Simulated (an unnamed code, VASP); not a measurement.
## One calculation of SnS2, two programs

```xyz
3
Lattice="3.5623 0.0000 0.0000 -1.7812 3.0851 0.0000 0.0000 0.0000 5.4940" Properties=species:S:1:pos:R:3 pbc="T T T"
Sn    0.0000    0.0000    0.0000
S     1.7812    1.0284    1.4499
S     0.0000    2.0567    4.0441
```

Change from the starting cell: equal xx and yy strain of -1 %.

Alike in both runs: task single point; functional PBE; k mesh 10 × 10 × 6; occupations fermi-dirac, width 0.01 eV; no spin polarisation.

|  | VASP | unnamed code |
| --- | --- | --- |
| version | VASP 6.6.1 | unnamed code |
| potentials or method | VASP PAW PBE potentials, release 64 (Sn_d, S), cutoff 500 eV | all-electron LAPW, scalar-relativistic |

The unnamed code gave:

```
gap on the k mesh at the Fermi level (eV)                     : 1.19
pressure (GPa)                                                : 11.7
traceless stress, the component that is largest in VASP (GPa) : -0.45
rms of the force components (eV/Å)                            : 0.290
```

Question: Estimate VASP's values.

Answer: gap on the k mesh at the Fermi level (eV): 1.20; pressure (GPa): 11.5; traceless stress, the component that is largest in VASP (GPa): -0.42; rms of the force components (eV/Å): 0.286.

Atom by atom the forces differ by 0.003 eV/Å (rms over components). The unnamed code ran all-electron here, and VASP with PAW potentials.

How long it took:

|  | VASP | unnamed code |
| --- | --- | --- |
| wall time | not given | 22 s |
| run on | 1 core | 1 thread |
| processor | Intel Xeon Platinum 8488C (Sapphire Rapids) | Intel Xeon 6975P-C (Granite Rapids) |
| launch command | `mpirun -np 1 vasp_std > vasp.out` | `dft run input.yaml --threads 1 --pin off --max-ram 4096MiB --backend cpu --events-out ev --progress --plain --runs-dir out` |

Each run was timed once on a host shared with other jobs, which can slow it. A time includes anything else that the run computed. The unnamed code was a development build.
